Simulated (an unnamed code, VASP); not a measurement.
**One calculation of Co, two programs**

```xyz
2
Lattice="2.5074 0.0000 0.0000 -1.2537 2.1715 0.0000 0.0000 0.0000 4.0699" Properties=species:S:1:pos:R:3 pbc="T T T"
Co    0.0000    1.4476    1.0175
Co    1.2537    0.7238    3.0524
```

Alike in both runs: task single point; functional PBE; k mesh 15 × 15 × 8; occupations fermi-dirac, width 0.08 eV; collinear spin.

|  | VASP | unnamed code |
| --- | --- | --- |
| version | VASP 6.6.1 | unnamed code |
| potentials or method | VASP PAW PBE potentials, release 64 (Co) | PAW with the unnamed code's default frozen-core files, scalar-relativistic |
| plane-wave cutoff (eV) | 520 | 420 |
| valence electrons in the cell | 18 | 34 |

```csv
,VASP,unnamed code,unnamed code less VASP
pressure (GPa),-10.2,-9.8,+0.48
"traceless stress, the component that is largest in VASP (GPa)",0.69,0.78,+0.090
net moment per atom (μB),0.00,0.00,0.000
size of the moment on the site where the two differ most (μB),0.98,1.00,+0.017
```

Site moments also hang on the region over which each program counts them. VASP's potentials hold 18 valence electrons a cell and the unnamed code's 34, so a difference there can come from the potentials and not from the codes. The unnamed code's warnings: negative dielectric reading.

Cost of the runs:

|  | VASP | unnamed code |
| --- | --- | --- |
| wall time | not given | 24 s |
| run on | 1 core | 1 thread |
| processor | Intel Xeon Platinum 8488C (Sapphire Rapids) | Intel Xeon Platinum 8375C (Ice Lake) |
| launch command | `mpirun -np 1 vasp_std > vasp.out` | `dft run input.yaml --threads 1 --pin off --max-ram 3072MiB --backend cpu --events-out ev --progress --plain --runs-dir out` |

Each time is that of a single run on a host shared with other jobs, which can slow it. A time includes anything else that the run computed. The unnamed code was a development build. These times show the scale of the cost.
